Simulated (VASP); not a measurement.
# Ge (I4_1/amd) in VASP: single point with PBE

Aim: the single point of Ge with PBE.

All numbers are computed with VASP 6.6.1; they aren't measurements. Logs are shortened: lines on timing, memory, paths and dates and some standing lists are left out, and cuts for length are marked.

## 1. The cell of the first run

The structure is tetragonal, space group I4_1/amd (No. 141). Conventional cell: a = 3.789 Å, b = 3.789 Å, c = 5.891 Å, α = 90.00°, β = 90.00°, γ = 90.00°. Ge (site symmetry -4m2) has 4 Ge at 2.40 Å within 3.2 Å.

## 2. Single point, PBE (epitaxial xy strain -5.6%)

INCAR reads:

```
PREC     = Accurate       # precision mode
ENCUT    = 500            # plane-wave cutoff, eV
EDIFF    = 1E-6           # SCF threshold, eV
ISMEAR   = -1             # smearing method
SIGMA    = 0.02           # smearing width, eV
LREAL    = F              # projectors in reciprocal space
LASPH    = T              # aspherical terms in the spheres
NELM     = 120            # most SCF steps
ALGO     = Normal         # electronic algorithm
ISIF     = 2              # what is computed and relaxed
LWAVE    = F              # write WAVECAR
LCHARG   = T              # write CHGCAR
GGA      = PE             # functional
LELF     = T              # ELF
LVHAR    = T            
NBANDS   = 21             # bands
GGA_COMPAT= F
```

KPOINTS reads:

```
Automatic mesh
0
Gamma
  8 8 8
```

POSCAR reads:

```
Ge
1.0
    0.0000000000      2.6791433449      2.9457134645
    2.6791433449      0.0000000000      2.9457134645
    2.6791433449      2.6791433449      0.0000000000
Ge
2
Direct
    0.0000000000      0.0000000000      0.0000000000
    0.2500000000      0.2500000000      0.2500000000
```

Potentials or basis: VASP PAW PBE potentials, release 64 (Ge_d).

The run is started by

```bash
> cat potpaw_PBE.64/Ge_d/POTCAR > POTCAR
> mpirun -np 1 vasp_std > vasp.out
```

OUTCAR:

```text
PREC = Accurate
   ENCUT = 500
   EDIFF = 1E-6
   ISMEAR = -1
   LREAL = F
   LASPH = T
   NELM = 120
   ISIF = 2
   GGA = PE

 ion  position               nearest neighbor table
   1  0.000  0.000  0.000-   2 2.40   2 2.40   2 2.40   2 2.40
   2  0.250  0.250  0.250-   1 2.40   1 2.40   1 2.40   1 2.40

  LATTYP: Found a body centered tetragonal cell.
 ALAT       =     3.7888808539
 C/A-ratio  =     1.5549253609

  Lattice vectors:

 A1 = (  -2.6791433449,   0.0000000000,   2.9457134645)
 A2 = (   2.6791433449,   0.0000000000,   2.9457134645)
 A3 = (   0.0000000000,   2.6791433449,  -2.9457134645)

Analysis of symmetry for initial positions (statically):
=====================================================================
 Subroutine PRICEL returns:
 Original cell was already a primitive cell.

 Routine SETGRP: Setting up the symmetry group for a
 body centered tetragonal supercell.

 Subroutine GETGRP returns: Found 16 space group operations
 (whereof  8 operations were pure point group operations)
 out of a pool of 16 trial point group operations.

The static configuration has the point symmetry D_2d.
 The point group associated with its full space group is D_4h.

Analysis of symmetry for dynamics (positions and initial velocities):
=====================================================================
 Subroutine PRICEL returns:
 Original cell was already a primitive cell.

 Routine SETGRP: Setting up the symmetry group for a
 body centered tetragonal supercell.

 Subroutine GETGRP returns: Found 16 space group operations
 (whereof  8 operations were pure point group operations)
 out of a pool of 16 trial point group operations.

The dynamic configuration has the point symmetry D_2d.
 The point group associated with its full space group is D_4h.

 Subroutine INISYM returns: Found 16 space group operations
 (whereof  8 operations are pure point group operations),
 and found     1 'primitive' translations

----------------------------------------------------------------------------------------

                                     Primitive cell

  volume of cell :      42.2875

  direct lattice vectors                    reciprocal lattice vectors
     0.000000000  2.679143345  2.945713464    -0.186626819  0.186626819  0.169738166
     2.679143345  0.000000000  2.945713464     0.186626819 -0.186626819  0.169738166
     2.679143345  2.679143345  0.000000000     0.186626819  0.186626819 -0.169738166

[... 73 lines left out ...]
 SYSTEM =  unknown system
   PREC   = accura    normal or accurate (medium, high low for compatibility)
   ISTART =      0    job   : 0-new  1-cont  2-samecut
   ICHARG =      2    charge: 1-file 2-atom 10-const
   ISPIN  =      1    spin polarized calculation?
   LNONCOLLINEAR =      F non collinear calculations
   LSORBIT =      F    spin-orbit coupling
   LASPH  =      T    aspherical Exc in radial PAW
   ENCUT  =  500.0 eV  36.75 Ry    6.06 a.u.   7.26  7.26  6.91*2*pi/ulx,y,z
   NELM   =    120;   NELMIN=  2; NELMDL= -5     # of ELM steps
   EDIFF  = 0.1E-05   stopping-criterion for ELM
   LREAL  =      F    real-space projection
   EDIFFG = 0.1E-04   stopping-criterion for IOM
   NSW    =      0    number of steps for IOM
   IBRION =     -1    ionic relax: 0-MD 1-quasi-New 2-CG
   NFREE  =      0    steps in history (QN), initial steepest desc. (CG)
   ISIF   =      2    stress and relaxation
   ISYM   =      2    0-nonsym 1-usesym 2-fastsym
   POTIM  = 0.5000    time-step for ionic-motion
   TEBEG  =    0.0;   TEEND  =   0.0 temperature during run
   PSTRESS=    0.0 pullay stress
   NELECT =      28.0000    total number of electrons
   NUPDOWN=      -1.0000    fix difference up-down
   EMIN   =  10.00;   EMAX   =-10.00  energy-range for DOS
   EFERMI =   0.00;   METHOD = LEGACY
   ISMEAR =    -1;   SIGMA  =   0.02  broadening in eV -4-tet -1-fermi 0-gaus
   EFERMI_NEDOS =   21; number of points for ismear=-14 and -15
   IALGO  =     38    algorithm
   IMIX   =      4    mixing-type and parameters
     AMIX     =   0.40;   BMIX     =  1.00
     AMIX_MAG =   1.60;   BMIX_MAG =  1.00
  volume/ion in A,a.u.               =      21.14       142.69
  Fermi-wavevector in a.u.,A,eV,Ry     =   1.426889  2.696428 27.701609  2.036011
  Thomas-Fermi vector in A             =   2.547117
   LORBIT       =      0    0 simple, 1 ext, 2 COOP (PROOUT), +10 PAW based schemes
   GGA     = PE    functional components
   LHFCALC =     F    Hartree Fock is set to
   AEXX    =    0.0000 exact exchange contribution
   IVDW    =     0    specifies the selected vdW correction
   LEPSILON=     F    determine dielectric tensor
   LRPA    =     F    only Hartree local field effects (RPA)
 non-spin polarized calculation
  energy-cutoff  :      500.00
  volume of cell :       42.29
 maximum number of plane-waves:      1086
 NGX is ok and might be reduce to    30

 number of electron      28.0000008 magnetization

 Free energy of the ion-electron system (eV)
  ---------------------------------------------------
  ext. energy  EPLUGINS =         0.00000000
  ---------------------------------------------------
  free energy    TOTEN  =        -8.81316211 eV

  energy without entropy =       -8.81280732  energy(sigma->0) =       -8.81298471

 E-fermi :   5.8589     XC(G=0): -10.2643

 val. band max:        5.6886228849   @ k =  -0.1250   0.1250   0.0000
 cond. band min:       5.8785779512   @ k =   0.3750   0.0000   0.3750
 fundamental gap:      0.1899550663
 Fermi energy:         5.8588978815

 k-point     1 :       0.0000    0.0000    0.0000
  band No.  band energies     occupation
      1     -19.2474      2.00000
      2     -19.2474      2.00000
      3     -19.2203      2.00000
      4     -19.2035      2.00000
      5     -19.1903      2.00000
      6     -18.9807      2.00000
[... 565 lines left out ...]
     20      15.5143      0.00000
     21      16.7757      0.00000

 [... further k-points ...]
[... 5 lines left out ...]
  --------------------------------------------------------------------------------------
  -------------------------------------------------------------------------------------
  Total        3.1950182      3.1950182      1.0345094      0.0000000      0.0000000      0.0000000
  in kB      121.0518767    121.0518767     39.1951780      0.0000000      0.0000000      0.0000000
  external PRESSURE =      93.7663105 kB  Pullay stress =       0.0000000 kB

 VOLUME and BASIS-vectors are now :
 -----------------------------------------------------------------------------
  energy-cutoff  :      500.00
  volume of cell :       42.29
      direct lattice vectors                 reciprocal lattice vectors
     0.000000000  2.679143345  2.945713464    -0.186626819  0.186626819  0.169738166
     2.679143345  0.000000000  2.945713464     0.186626819 -0.186626819  0.169738166
     2.679143345  2.679143345  0.000000000     0.186626819  0.186626819 -0.169738166

 POSITION                                       TOTAL-FORCE (eV/Angst)
 -----------------------------------------------------------------------------------
      0.00000      0.00000      0.00000        -0.000000     -0.000000      0.000000
      1.33957      1.33957      1.47286         0.000000      0.000000     -0.000000
 -----------------------------------------------------------------------------------
    total drift:                                0.000000      0.000000      0.000000

  FREE ENERGIE OF THE ION-ELECTRON SYSTEM (eV)
  ---------------------------------------------------
  free  energy   TOTEN  =        -8.8131621061 eV

  energy  without entropy=       -8.8128073230  energy(sigma->0) =       -8.81298471
```

OSZICAR:

```text
N       E                     dE             d eps       ncg     rms          rms(c)
DAV:   1     0.185303878189E+03    0.18530E+03   -0.14266E+04  2797   0.364E+03
DAV:   2     0.176744523163E+02   -0.16763E+03   -0.16226E+03  2488   0.612E+02
DAV:   3    -0.807685420742E+01   -0.25751E+02   -0.25585E+02  2813   0.140E+02
DAV:   4    -0.890922446162E+01   -0.83237E+00   -0.83198E+00  2843   0.295E+01
DAV:   5    -0.892276890582E+01   -0.13544E-01   -0.13544E-01  2783   0.409E+00    0.348E+00
DAV:   6    -0.884894996338E+01    0.73819E-01   -0.25204E-02  2914   0.144E+00    0.206E+00
DAV:   7    -0.881134248519E+01    0.37607E-01   -0.58116E-02  2786   0.209E+00    0.149E-01
DAV:   8    -0.881304588973E+01   -0.17034E-02   -0.61995E-03  2758   0.921E-01    0.436E-02
DAV:   9    -0.881315368195E+01   -0.10779E-03   -0.17707E-04  2872   0.160E-01    0.152E-02
DAV:  10    -0.881316060682E+01   -0.69249E-05   -0.21129E-05  3045   0.634E-02    0.632E-03
DAV:  11    -0.881316201377E+01   -0.14070E-05   -0.43932E-06  2343   0.286E-02    0.166E-03
DAV:  12    -0.881316210614E+01   -0.92366E-07   -0.19212E-07  1729   0.526E-03
   1 F= -.88131621E+01 E0= -.88129847E+01  d E =-.354783E-03
```

Wall time 95 s (1 thread of Intel Xeon 8481C, shared host); peak memory 0.18 GiB.

What came out:

| Property | Result |
| --- | --- |
| Free energy | -8.8132 eV |
| Pressure | 9.4 GPa |
| Band gap on the k mesh | zero (bands 14 and 15 overlap by 0.10 eV) |

Caveat: the cell differs from its parent crystal (epitaxial xy strain -5.6%); the stress differs along the axes, from 4 to 12 GPa; semilocal functionals underestimate gaps, and a narrow one can read as zero.

The gap in the log of VASP goes by the Fermi energy; the results here count the filled bands.